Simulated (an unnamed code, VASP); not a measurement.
**Two plane-wave programs on Ga2AsP**

```
Ga P As
1.0
     2.07450    1.19771    5.75832
    -2.07450    1.19771    5.75832
     0.00000   -2.39543    5.75832
Ga P As
2 1 1
Direct
  0.99756 0.99756 0.99756
  0.50249 0.50249 0.50249
  0.62502 0.62502 0.62502
  0.12493 0.12493 0.12493
```

Alike in both runs: task single point; functional PBEsol; k mesh 12 × 12 × 12; occupations gaussian, width 0.05 eV; no spin polarisation.

|  | VASP | unnamed code |
| --- | --- | --- |
| version | VASP 6.6.1 | unnamed code |
| potentials or method | VASP PAW PBE potentials, release 64 (Ga_d, P, As) | scalar-relativistic, plane waves, PAW |
| plane-wave cutoff (eV) | 500 | 420 |
| valence electrons in the cell | 36 | 46 |

|  | VASP | unnamed code | unnamed code less VASP |
| --- | --- | --- | --- |
| gap on the k mesh at the Fermi level (eV) | 0.15 | 0.15 | +0.001 |
| least direct gap on the mesh (eV) | 0.15 | 0.15 | +0.001 |
| pressure (GPa) | 3.5 | 3.4 | -0.05 |
| traceless stress, the component that is largest in VASP (GPa) | 22.00 | 22.05 | +0.051 |
| rms of the force components (eV/Å) | 1.426 | 1.434 | +0.0073 |

VASP's potentials were made for PBE, not for PBEsol. Atom by atom the forces differ by 0.017 eV/Å (rms over components). VASP's potentials hold 36 valence electrons a cell and the unnamed code's 46, so a difference there can come from the potentials and not from the codes.

Run times:

|  | VASP | unnamed code |
| --- | --- | --- |
| wall time | not given | 42 s |
| run on | 1 core | 1 thread |
| processor | virtual AMD Turin | Arm Neoverse V2 |
| launch command | `mpirun -np 1 vasp_std > vasp.out` | `dft run input.yaml --threads 1 --pin off --max-ram 2560MiB --backend cpu --events-out ev --progress --plain --runs-dir out` |

Each run was timed once on a shared host, so it is rough. A run may also have computed things that aren't shown. The unnamed code was a development build.
